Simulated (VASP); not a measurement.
# Al2O3 (R3m) in VASP: a series of runs

Runs on Al2O3. Level: PBEsol. Tasks: single point.

Everything below comes from runs of VASP 6.6.1. Logs are shortened: lines on timing, memory, paths and dates and some standing lists are left out, and cuts for length are marked.

### 1 The cell of the first run

It takes space group R3m (No. 160, trigonal). Conventional cell: a = 3.068 Å, b = 3.068 Å, c = 16.281 Å, α = 90.00°, β = 90.00°, γ = 120.00°. Within 2.7 Å of Al (site symmetry 3m) lie 7 O at 1.97 to 2.68 Å. Within 2.4 Å of Al (site symmetry 3m) lie 5 O at 1.77 to 1.84 Å. Within 2.4 Å of O (site symmetry 3m) lie 3 Al at 1.77 Å. Within 2.4 Å of O (site symmetry 3m) lie 4 Al at 1.81 to 1.99 Å. O (site symmetry 3m) has 4 Al at 1.84 to 1.97 Å within 2.4 Å.

### 2 Single point, PBEsol

The input, INCAR:

```
SYSTEM = Al2O3
PREC = Accurate
ENCUT = 600
EDIFF = 1E-6
ISMEAR = 0
SIGMA = 0.05
LREAL = .FALSE.
LASPH = .TRUE.
NELM = 120
ALGO = Normal
ISIF = 2
LWAVE = .FALSE.
LCHARG = .TRUE.
GGA = PS
LELF = .TRUE.
LVHAR = .TRUE.
NBANDS = 20
GGA_COMPAT = .FALSE.
```

The input, KPOINTS:

```
Automatic mesh
0
G
  9 9 9
  0 0 0
```

The input, POSCAR:

```
Al2O3
1.0
    1.5342500000      0.8857996505      5.4271000000
   -1.5342500000      0.8857996505      5.4271000000
    0.0000000000     -1.7715993010      5.4271000000
Al O
2 3
Direct
    0.8070662345      0.8070662345      0.8070662345
    0.3067220637      0.3067220637      0.3067220637
    0.9717869623      0.9717869623      0.9717869623
    0.4178883852      0.4178883852      0.4178883852
    0.1935353343      0.1935353343      0.1935353343
```

Potentials or basis: VASP PAW PBE potentials, release 64 (Al, O).

Run with:

```console
cat potpaw_PBE.64/Al/POTCAR potpaw_PBE.64/O/POTCAR > POTCAR
mpirun -np 1 vasp_std > vasp.out
```

OUTCAR:

```text
SYSTEM = Al2O3
   PREC = Accurate
   ENCUT = 600
   EDIFF = 1E-6
   ISMEAR = 0
   LREAL = .FALSE.
   LASPH = .TRUE.
   NELM = 120
   ISIF = 2
   GGA = PS

 ion  position               nearest neighbor table
   1  0.807  0.807  0.807-   5 1.97   5 1.97   5 1.97   4 1.99   4 1.99   4 1.99   2 3.24   2 3.24
                             2 3.24   2 3.25   2 3.25   2 3.25
   2  0.307  0.307  0.307-   3 1.77   3 1.77   3 1.77   4 1.81   5 1.84   1 3.24   1 3.24   1 3.24
                             1 3.25   1 3.25   1 3.25
   3  0.972  0.972  0.972-   2 1.77   2 1.77   2 1.77
   4  0.418  0.418  0.418-   2 1.81   1 1.99   1 1.99   1 1.99
   5  0.194  0.194  0.194-   2 1.84   1 1.97   1 1.97   1 1.97

  LATTYP: Found a trigonal (rhomboedric) cell.
 ALAT       =     5.7089384734
 COS(alpha) =     0.8555519995

  Lattice vectors:

 A1 = (   1.5342500000,   0.8857996505,   5.4271000000)
 A2 = (  -1.5342500000,   0.8857996505,   5.4271000000)
 A3 = (   0.0000000000,  -1.7715993010,   5.4271000000)

Analysis of symmetry for initial positions (statically):
=====================================================================
 Subroutine PRICEL returns:
 Original cell was already a primitive cell.

 Routine SETGRP: Setting up the symmetry group for a
 trigonal (rhombohedral) supercell.

 Subroutine GETGRP returns: Found  6 space group operations
 (whereof  6 operations were pure point group operations)
 out of a pool of 12 trial point group operations.

The static configuration has the point symmetry C_3v.

Analysis of symmetry for dynamics (positions and initial velocities):
=====================================================================
 Subroutine PRICEL returns:
 Original cell was already a primitive cell.

 Routine SETGRP: Setting up the symmetry group for a
 trigonal (rhombohedral) supercell.

 Subroutine GETGRP returns: Found  6 space group operations
 (whereof  6 operations were pure point group operations)
 out of a pool of 12 trial point group operations.

The dynamic configuration has the point symmetry C_3v.

 Subroutine INISYM returns: Found  6 space group operations
 (whereof  6 operations are pure point group operations),
 and found     1 'primitive' translations

----------------------------------------------------------------------------------------

                                     Primitive cell

  volume of cell :      44.2538

  direct lattice vectors                    reciprocal lattice vectors
     1.534250000  0.885799650  5.427100000     0.325892130  0.188153909  0.061420157
    -1.534250000  0.885799650  5.427100000    -0.325892130  0.188153909  0.061420157
     0.000000000 -1.771599301  5.427100000     0.000000000 -0.376307818  0.061420157

  length of vectors
     5.708938473  5.708938473  5.708938473     0.381287305  0.381287305  0.381287305

  position of ions in fractional coordinates (direct lattice)
     0.807066234  0.807066234  0.807066234
     0.306722064  0.306722064  0.306722064
     0.971786962  0.971786962  0.971786962
     0.417888385  0.417888385  0.417888385
     0.193535334  0.193535334  0.193535334

  ion indices of the primitive-cell ions
   primitive index   ion index
                 1           1
                 2           2
                 3           3
                 4           4
                 5           5

----------------------------------------------------------------------------------------

 KPOINTS: Automatic mesh

Automatic generation of k-mesh.
 Grid dimensions read from file:
 generate k-points for:    9    9    9

 Generating k-lattice:

  Cartesian coordinates                     Fractional coordinates (reciprocal lattice)
     0.036210237  0.020905990  0.006824462     0.111111111  0.000000000  0.000000000
    -0.036210237  0.020905990  0.006824462     0.000000000  0.111111111  0.000000000
     0.000000000 -0.041811980  0.006824462     0.000000000  0.000000000  0.111111111

  Length of vectors
     0.042365256  0.042365256  0.042365256

  Shift w.r.t. Gamma in fractional coordinates (k-lattice)
     0.000000000  0.000000000  0.000000000

 Subroutine IBZKPT returns following result:
 ===========================================

 Found     85 irreducible k-points:

 Following reciprocal coordinates:
            Coordinates               Weight
  0.000000  0.000000  0.000000      1.000000
  0.111111  0.000000  0.000000      6.000000
  0.222222  0.000000  0.000000      6.000000
  0.333333 -0.000000  0.000000      6.000000
  0.444444  0.000000  0.000000      6.000000
  0.111111  0.111111  0.000000      6.000000
[... 16 lines left out ...]
 -0.333333  0.333333  0.000000      6.000000
  0.444444  0.444444  0.000000      6.000000
 [... further k-points ...]
   k-points           NKPTS =     85   k-points in BZ     NKDIM =     85   number of bands    NBANDS=     20
   number of dos      NEDOS =    301   number of ions     NIONS =      5
   total plane-waves  NPLWV = 110592
   dimension x,y,z NGX =    48 NGY =   48 NGZ =   48
   dimension x,y,z NGXF=    96 NGYF=   96 NGZF=   96
   ions per type =               2   3
   NGX,Y,Z   is equivalent  to a cutoff of  13.98, 13.98, 13.98 a.u.
   NGXF,Y,Z  is equivalent  to a cutoff of  27.96, 27.96, 27.96 a.u.
 SYSTEM =  Al2O3
   PREC   = accura    normal or accurate (medium, high low for compatibility)
   ISTART =      0    job   : 0-new  1-cont  2-samecut
   ICHARG =      2    charge: 1-file 2-atom 10-const
   ISPIN  =      1    spin polarized calculation?
   LNONCOLLINEAR =      F non collinear calculations
   LSORBIT =      F    spin-orbit coupling
   LASPH  =      T    aspherical Exc in radial PAW
   ENCUT  =  600.0 eV  44.10 Ry    6.64 a.u.  11.40 11.40 11.40*2*pi/ulx,y,z
   NELM   =    120;   NELMIN=  2; NELMDL= -5     # of ELM steps
   EDIFF  = 0.1E-05   stopping-criterion for ELM
   LREAL  =      F    real-space projection
   EDIFFG = 0.1E-04   stopping-criterion for IOM
   NSW    =      0    number of steps for IOM
   IBRION =     -1    ionic relax: 0-MD 1-quasi-New 2-CG
   NFREE  =      0    steps in history (QN), initial steepest desc. (CG)
   ISIF   =      2    stress and relaxation
   ISYM   =      2    0-nonsym 1-usesym 2-fastsym
   POTIM  = 0.5000    time-step for ionic-motion
   TEBEG  =    0.0;   TEEND  =   0.0 temperature during run
   PSTRESS=    0.0 pullay stress
   NELECT =      24.0000    total number of electrons
   NUPDOWN=      -1.0000    fix difference up-down
   EMIN   =  10.00;   EMAX   =-10.00  energy-range for DOS
   EFERMI =   0.00;   METHOD = LEGACY
   ISMEAR =     0;   SIGMA  =   0.05  broadening in eV -4-tet -1-fermi 0-gaus
   EFERMI_NEDOS =   21; number of points for ismear=-14 and -15
   IALGO  =     38    algorithm
   IMIX   =      4    mixing-type and parameters
     AMIX     =   0.40;   BMIX     =  1.00
     AMIX_MAG =   1.60;   BMIX_MAG =  1.00
  volume/ion in A,a.u.               =       8.85        59.73
  Fermi-wavevector in a.u.,A,eV,Ry     =   1.335042  2.522864 24.250178  1.782338
  Thomas-Fermi vector in A             =   2.463777
   LORBIT       =      0    0 simple, 1 ext, 2 COOP (PROOUT), +10 PAW based schemes
   GGA     = PS    functional components
   LHFCALC =     F    Hartree Fock is set to
   AEXX    =    0.0000 exact exchange contribution
   IVDW    =     0    specifies the selected vdW correction
   LEPSILON=     F    determine dielectric tensor
   LRPA    =     F    only Hartree local field effects (RPA)
 non-spin polarized calculation
 Gauss-broadening in eV      SIGMA  =   0.05
  energy-cutoff  :      600.00
  volume of cell :       44.25
 maximum number of plane-waves:      1491
 NGX is ok and might be reduce to    48
   NGX = 23   NGY = 23   NGZ = 23

 number of electron      24.0000000 magnetization

 Free energy of the ion-electron system (eV)
  ---------------------------------------------------
  ext. energy  EPLUGINS =         0.00000000
  ---------------------------------------------------
  free energy    TOTEN  =       -38.57941093 eV

  energy without entropy =      -38.57941093  energy(sigma->0) =      -38.57941093

 E-fermi :   6.7825     XC(G=0): -11.7002

 val. band max:        6.5118355284   @ k =   0.0000   0.0000   0.0000
 cond. band min:      10.4987377671   @ k =   0.0000   0.0000   0.0000
 fundamental gap:      3.9869022387
 Fermi energy:         6.7824626946

 k-point     1 :       0.0000    0.0000    0.0000
  band No.  band energies     occupation
      1     -13.2818      2.00000
      2     -11.2127      2.00000
      3     -10.5523      2.00000
      4       1.2570      2.00000
      5       2.2835      2.00000
      6       2.9750      2.00000
[... 12 lines left out ...]
     19      19.6769      0.00000
     20      21.2157      0.00000

 k-point     2 :       0.1111    0.0000    0.0000
  band No.  band energies     occupation
      1     -13.1466      2.00000
      2     -11.1802      2.00000
      3     -10.5010      2.00000
      4       0.9766      2.00000
      5       2.0013      2.00000
      6       2.8750      2.00000
[... 12 lines left out ...]
     19      20.0272      0.00000
     20      20.9431      0.00000

 k-point     3 :       0.2222    0.0000    0.0000
  band No.  band energies     occupation
      1     -12.7663      2.00000
      2     -11.0879      2.00000
      3     -10.4064      2.00000
      4       0.3535      2.00000
      5       1.3605      2.00000
      6       2.5800      2.00000
[... 12 lines left out ...]
     19      19.8082      0.00000
     20      20.9223      0.00000

 k-point     4 :       0.3333   -0.0000    0.0000
  band No.  band energies     occupation
      1     -12.2267      2.00000
      2     -10.9718      2.00000
      3     -10.3962      2.00000
      4      -0.3161      2.00000
      5       0.7664      2.00000
      6       1.8684      2.00000
[... 12 lines left out ...]
     19      20.8975      0.00000
     20      21.0557      0.00000

 k-point     5 :       0.4444    0.0000    0.0000
  band No.  band energies     occupation
      1     -11.7296      2.00000
      2     -10.9136      2.00000
      3     -10.5068      2.00000
      4      -0.7586      2.00000
      5       0.4887      2.00000
      6       1.3568      2.00000
[... 12 lines left out ...]
     19      21.0163      0.00000
     20      21.2922      0.00000

 k-point     6 :       0.1111    0.1111    0.0000
  band No.  band energies     occupation
      1     -13.1351      2.00000
      2     -11.2432      2.00000
      3     -10.4472      2.00000
      4       0.9584      2.00000
      5       2.0012      2.00000
      6       2.8461      2.00000
[... 12 lines left out ...]
     19      20.0095      0.00000
     20      21.0073      0.00000

 k-point     7 :       0.2222    0.1111    0.0000
  band No.  band energies     occupation
      1     -12.8667      2.00000
      2     -11.2132      2.00000
      3     -10.3521      2.00000
      4       0.5858      2.00000
      5       1.5537      2.00000
      6       2.3689      2.00000
[... 12 lines left out ...]
     19      20.1343      0.00000
     20      20.6148      0.00000
[... 277 lines left out ...]
 k-point    20 :       0.3333    0.3333    0.0000
  band No.  band energies     occupation
      1     -12.1390      2.00000
      2     -11.2002      2.00000
      3     -10.2596      2.00000
      4      -0.2105      2.00000
      5       0.6308      2.00000
      6       1.7117      2.00000
[... 12 lines left out ...]
     19      20.1852      0.00000
     20      20.6506      0.00000

 k-point    21 :       0.4444    0.3333    0.0000
  band No.  band energies     occupation
      1     -11.7840      2.00000
      2     -11.1173      2.00000
      3     -10.3614      2.00000
      4      -0.3944      2.00000
      5       0.4631      2.00000
      6       1.1868      2.00000
[... 12 lines left out ...]
     19      19.7611      0.00000
     20      21.1809      0.00000

 k-point    22 :      -0.4444    0.3333   -0.0000
  band No.  band energies     occupation
      1     -11.4323      2.00000
      2     -10.9530      2.00000
      3     -10.5696      2.00000
      4      -0.2975      2.00000
      5       0.1534      2.00000
      6       1.1511      2.00000
[... 12 lines left out ...]
     19      19.8084      0.00000
     20      21.3221      0.00000

 k-point    23 :      -0.3333    0.3333    0.0000
  band No.  band energies     occupation
      1     -11.2758      2.00000
      2     -10.8331      2.00000
      3     -10.7143      2.00000
      4      -0.1441      2.00000
      5       0.1004      2.00000
      6       0.9737      2.00000
[... 12 lines left out ...]
     19      20.4547      0.00000
     20      21.0907      0.00000

 k-point    24 :       0.4444    0.4444    0.0000
  band No.  band energies     occupation
      1     -11.6105      2.00000
      2     -11.1137      2.00000
      3     -10.4393      2.00000
      4      -0.6702      2.00000
      5       0.2763      2.00000
      6       1.3829      2.00000
[... 12 lines left out ...]
     19      19.9553      0.00000
     20      21.3634      0.00000

 [... further k-points ...]

------------------------ aborting loop because EDIFF is reached ----------------------------------------

  FORCE on cell =-STRESS in cart. coord.  units (eV):
  Direction    XX          YY          ZZ          XY          YZ          ZX
  --------------------------------------------------------------------------------------
  -------------------------------------------------------------------------------------
  Total       -0.9421029     -0.9421029      6.5650421      0.0000000      0.0000000     -0.0000000
  in kB      -34.1081529    -34.1081529    237.6825978      0.0000000      0.0000000     -0.0000000
  external PRESSURE =      56.4887640 kB  Pullay stress =       0.0000000 kB

 VOLUME and BASIS-vectors are now :
 -----------------------------------------------------------------------------
  energy-cutoff  :      600.00
  volume of cell :       44.25
      direct lattice vectors                 reciprocal lattice vectors
     1.534250000  0.885799650  5.427100000     0.325892130  0.188153909  0.061420157
    -1.534250000  0.885799650  5.427100000    -0.325892130  0.188153909  0.061420157
     0.000000000 -1.771599301  5.427100000     0.000000000 -0.376307818  0.061420157

 POSITION                                       TOTAL-FORCE (eV/Angst)
 -----------------------------------------------------------------------------------
      0.00000      0.00000     13.14009         0.000000     -0.000000      0.345548
      0.00000      0.00000      4.99383         0.000000      0.000000     -0.292963
      0.00000      0.00000     15.82196         0.000000      0.000000     -0.065608
      0.00000      0.00000      6.80377         0.000000      0.000000      0.648487
      0.00000      0.00000      3.15101         0.000000      0.000000     -0.635464
 -----------------------------------------------------------------------------------
    total drift:                                0.000000     -0.000000     -0.000311

  FREE ENERGIE OF THE ION-ELECTRON SYSTEM (eV)
  ---------------------------------------------------
  free  energy   TOTEN  =       -38.5794109295 eV

  energy  without entropy=      -38.5794109295  energy(sigma->0) =      -38.57941093
```

Run time: 6.2 min. Hardware: 1 thread of Intel Xeon 8259CL, shared host; peak memory 0.33 GiB.

Results:

- Free energy: -38.5794 eV
- Pressure: 5.6 GPa
- Largest force: 0.648 eV/Å
- Band gap on the k mesh: 3.99 eV

Forces in eV/Å, atoms in the order of the input:
```
Al   0.000  0.000  0.346
Al   0.000  0.000 -0.293
O    0.000  0.000 -0.066
O    0.000  0.000  0.648
O    0.000  0.000 -0.635
```

Levels at points of the mesh, in eV from the valence-band top:
| k point | band 9 | band 10 | band 11 | band 12 | band 13 | band 14 | band 15 | band 16 |
| --- | --- | --- | --- | --- | --- | --- | --- | --- |
| (0.00, 0.00, 0.00) | -2.48 | -1.40 | -1.40 | 0.00 | 3.99 | 7.40 | 7.83 | 11.88 |

Caveat: the cell stands under pressure; the PAW data sets were made with another functional, which shifts forces and pressure a little; an odd mesh through Γ misses points on the zone boundary, where band edges can lie.

### 3 Single point, PBEsol

This run uses another cell than the first one, of 8.96 Å³/atom.

The input, INCAR:

```
PREC     = Accurate       # precision mode
ENCUT    = 600            # plane-wave cutoff, eV
EDIFF    = 1E-6           # SCF threshold, eV
ISMEAR   = 0              # smearing method
SIGMA    = 0.05           # smearing width, eV
LREAL    = F              # projectors in reciprocal space
LASPH    = T              # aspherical terms in the spheres
NELM     = 120            # most SCF steps
ALGO     = Normal         # electronic algorithm
ISIF     = 2              # what is computed and relaxed
LWAVE    = F              # write WAVECAR
LCHARG   = F              # write CHGCAR
GGA      = PS             # functional
NBANDS   = 20             # bands
GGA_COMPAT= F
```

The input, KPOINTS:

```
Automatic mesh
0
Gamma
  9 9 9
```

Edit POSCAR of step 2 so:

```diff
@@ -2,5 +2,5 @@
 1.0
-    1.5342500000      0.8857996505      5.4271000000
-   -1.5342500000      0.8857996505      5.4271000000
-    0.0000000000     -1.7715993010      5.4271000000
+    1.5606500000      0.9010416976      5.3116333333
+   -1.5606500000      0.9010416976      5.3116333333
+    0.0000000000     -1.8020833952      5.3116333333
 Al O
```

Potentials or basis: VASP PAW PBE potentials, release 64 (Al, O).

Run with:

```console
cat potpaw_PBE.64/Al/POTCAR potpaw_PBE.64/O/POTCAR > POTCAR
mpirun -np 1 vasp_std > vasp.out
```

Run time: 5.5 min. Hardware: 1 thread of Intel Xeon 8259CL, shared host; peak memory 0.33 GiB.

It converged, with:

```yaml
Free_energy: -38.3573 eV
Pressure: 3.3 GPa
Largest_force: 1.167 eV/Å
Band_gap_on_the_k_mesh: 3.73 eV
```

Forces in eV/Å, atoms in the order of the input:
```
Al   0.000  0.000  0.557
Al   0.000  0.000 -0.446
O    0.000  0.000 -0.130
O    0.000  0.000  1.167
O    0.000  0.000 -1.147
```

Stress tensor (GPa, compression positive):
```
-9.90  0.00  0.00
 0.00 -9.90  0.00
 0.00  0.00 29.68
```

Levels at points of the mesh, in eV from the valence-band top:
```csv
k point,band 10,band 11,band 12,band 13,band 14,band 15
"(0.00, 0.00, 0.00)",-1.45,-1.45,0.00,3.73,7.34,7.77
```

Caveat: the cell stands under pressure; the PAW data sets were made with another functional, which shifts forces and pressure a little; an odd mesh through Γ misses points on the zone boundary, where band edges can lie.
